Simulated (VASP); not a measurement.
Runs of VASP 6.6.1 on LiF. The structure is that of space group F-43m (No. 216), or close to it. The cells are those of the table. 

| task | level | cell | k mesh | cutoff (eV) | smearing | grid for exact exchange (PRECFOCK) | share of exact exchange | screening parameter | gap on the mesh (eV) | pressure (GPa) | relaxed volume (Å³/atom) |
| --- | --- | --- | --- | --- | --- | --- | --- | --- | --- | --- | --- |
| relaxation of cell and atoms | r2SCAN | relaxed from a = 3.086 Å, angles 60.0°, 2 atoms | 10 × 10 × 10 | 600 | fermi-dirac 0.02 eV | - | - | - | (a) | 0.0 | 9.78 |
| relaxation of cell and atoms | HSE06 | relaxed from a = 3.033 Å, angles 60.0°, 2 atoms | 6 × 6 × 6 | 600 | fermi-dirac 0.02 eV | Normal | 0.25 | 0.2079 1/Å | 10.03 | 0.0 | 9.96 |
| dielectric tensor | PBE | a = 3.033 Å, angles 60.0°, 2 atoms | 8 × 8 × 8 | 520 | gaussian 0.01 eV | - | - | - | (b) | - | - |
| single point | HSE06 | a = 3.048 Å, angles 60.0°, 2 atoms | 6 × 6 × 6 | 520 | fermi-dirac 0.02 eV | Normal | 0.25 | 0.2079 1/Å | 10.00 | - | - |

Alike in all rows: potentials or basis VASP PAW PBE potentials, release 64 (Li_sv, F); no spin polarisation.

Question: Fill in the values left out.

Answer: (a) 8.81; (b) 7.92.

Caveats: some runs use coarse meshes; the cutoff is under 1.25 times the usual one of these potentials, so pressure, stress and relaxed cells hold a basis-set (Pulay) error; the structure was generated, so it needn't be the stable form of LiF; the PAW data sets were made with another functional, which shifts forces and pressure a little (at least some runs).

A k mesh can miss the band edges.

Timing: 4 timed runs behind this (inputs of 2 atoms) took 84 s to 13 min of wall time each, on one MPI rank of AMD EPYC 9R45 (Zen 5). Among them: r2SCAN cell relaxation, 2.1 min; HSE06 single point, 3.5 min; HSE06 cell relaxation, 13 min. Launch command: `mpirun -np 1 vasp_std > vasp.out`. This isn't a like-for-like benchmark. The hosts were shared with other jobs.
